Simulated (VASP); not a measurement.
**Al8N: single point with PBE**

System: Al8N, a slab with vacuum.

```xyz
9
Lattice="2.8535 0.0000 0.0000 -1.4268 2.4712 0.0000 0.0000 0.0000 31.9749" Properties=species:S:1:pos:R:3 pbc="T T T"
Al    0.0000    1.6475    4.0000
Al    0.0000    0.0000    6.3454
Al    1.4268    0.8237    8.6907
Al    0.0000    0.0000   11.0361
Al    0.0000    1.6475   13.3630
Al    0.0000    0.0000   15.7208
Al    1.4268    0.8237   18.0791
Al    0.0000    0.0000   20.4749
N     0.0000    0.0000   22.3122
```

```json
{
 "Program": "VASP 6.6.1",
 "Task": "single point",
 "Functional": "PBE",
 "Potentials or basis": "VASP PAW PBE potentials, release 64 (Al, N)",
 "Cutoff": "520 eV",
 "k mesh": "9 × 9 × 1",
 "Occupations": "gaussian, width 0.1 eV",
 "Spin": "no spin polarisation",
 "Dipole correction": "yes",
 "Further INCAR settings": "ALGO = Normal; EDIFF = 1e-06; NBANDS = 24"
}
```

```json
{
  "Largest force": "0.229 eV/Å",
  "Band gap on the k mesh": "zero (an odd number of electrons rules out a gap without spin polarisation)"
}
```

Forces on the atoms (eV/Å):
```
Al   0.000  0.000 -0.121
Al   0.000  0.000  0.043
Al   0.000  0.000  0.032
Al   0.000  0.000 -0.025
Al   0.000  0.000  0.188
Al   0.000  0.000 -0.144
Al   0.000  0.000  0.229
Al   0.000  0.000 -0.226
N    0.000  0.000  0.024
```

Levels at points of the mesh, in eV from the Fermi level:
| k point | band 10 | band 11 | band 12 | band 13 | band 14 | band 15 | band 16 | band 17 |
| --- | --- | --- | --- | --- | --- | --- | --- | --- |
| (0.00, 0.00, 0.00) | -3.77 | -2.39 | -1.11 | 0.38 | 1.25 | 1.25 | 2.03 | 3.50 |

Run time: 2.2 min on 1 thread of Intel(R) Xeon(R) Platinum 8488C (Sapphire Rapids), on a shared host, peak memory 0.38 GiB.
